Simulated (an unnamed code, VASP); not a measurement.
**C: VASP beside the unnamed code**

```
CELL_PARAMETERS angstrom
1.26941 0.73290 6.93466
-1.26941 0.73290 6.93466
0.00000 -1.46579 6.93466
ATOMIC_POSITIONS crystal
C 0.08115 0.08115 0.08115
C 0.91885 0.91885 0.91885
C 0.25216 0.25216 0.25216
C 0.74784 0.74784 0.74784
```

Change from the starting cell: strain +0.030 along x and y, +0.000 along z, atoms carried along.

Alike in both runs: task single point; functional PBE; dispersion D3(BJ); k mesh 18 × 18 × 18; occupations gaussian, width 0.03 eV; no spin polarisation.

|  | VASP | unnamed code |
| --- | --- | --- |
| version | VASP 6.6.1 | unnamed code |
| potentials or method | VASP PAW PBE potentials, release 64 (C) | scalar-relativistic, plane waves, PAW |
| plane-wave cutoff (eV) | 520 | 420 |
| valence electrons in the cell | 16 | 16 |

```csv
,VASP,unnamed code,unnamed code less VASP
gap on the k mesh at the Fermi level (eV),0.26,0.26,0.000
least direct gap on the mesh (eV),0.26,0.26,0.000
pressure (GPa),-21.2,-21.5,-0.36
"traceless stress, the component that is largest in VASP (GPa)",21.37,21.80,+0.428
```

Run times:

|  | VASP | unnamed code |
| --- | --- | --- |
| wall time | not given | 7.6 s |
| run on | 1 core | 2 threads |
| processor | Intel Xeon Platinum 8488C (Sapphire Rapids) | Intel Xeon at 2.7 GHz |
| launch command | `mpirun -np 1 vasp_std > vasp.out` | `dft run input.yaml --threads 2 --pin off --max-ram 5120MiB --backend cpu --events-out ev --progress --plain --runs-dir out` |

Each time is that of a single run on a host shared with other jobs, which can slow it. A run may also have computed things that aren't shown. The unnamed code was a development build. These times show the scale of the cost.
